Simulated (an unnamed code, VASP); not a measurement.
Two plane-wave programs on ScGa3P2

```xyz
6
Lattice="4.8693 0.0000 0.0000 -2.4347 4.2170 0.0000 0.0000 0.0000 5.4759" Properties=species:S:1:pos:R:3 pbc="T T T"
Sc    0.0000    0.0000    2.7379
Ga    0.0000    0.0000    0.0000
Ga    0.0000    2.8113    2.7379
Ga    2.4347    1.4057    2.7379
P     0.0000    2.8113    0.0000
P     2.4347    1.4057    0.0000
```

Alike in both runs: functional PBE; k mesh 12 × 12 × 8; occupations gaussian, width 0.1 eV; no spin polarisation.

The unnamed code relaxed the structure, and its values are those at the end. VASP's run is a single point on that final structure, the one shown.

|  | VASP | unnamed code |
| --- | --- | --- |
| version | VASP 6.6.1 | unnamed code |
| potentials or method | VASP PAW PBE potentials, release 64 (Sc_sv, Ga_d, P) | scalar-relativistic, plane waves, PAW |
| plane-wave cutoff (eV) | 520 | 420 |
| valence electrons in the cell | 60 | 60 |

```csv
,VASP,unnamed code,unnamed code less VASP
gap on the k mesh at the Fermi level (eV),none,none,-
pressure (GPa),0.1,0.0,-0.09
```

A gap of «none» marks a metal or a gap that the smearing closes. The functional is the same, so the differences come from potentials, cutoffs and numerics.

Run times:

|  | unnamed code | VASP |
| --- | --- | --- |
| wall time | 30 s | not given |
| run on | 1 thread | 1 core |
| processor | AMD EPYC 9R45 (Zen 5) | virtual AMD Turin |
| launch command | `dft run input.yaml --threads 1 --pin off --max-ram 2560MiB --backend cpu --events-out ev --progress --plain --runs-dir out` | `mpirun -np 1 vasp_std > vasp.out` |

Each run was timed once on a host shared with other jobs, which can slow it. The unnamed code's time covers its whole relaxation, of 3 steps. The unnamed code was a development build. These times show the scale of the cost.
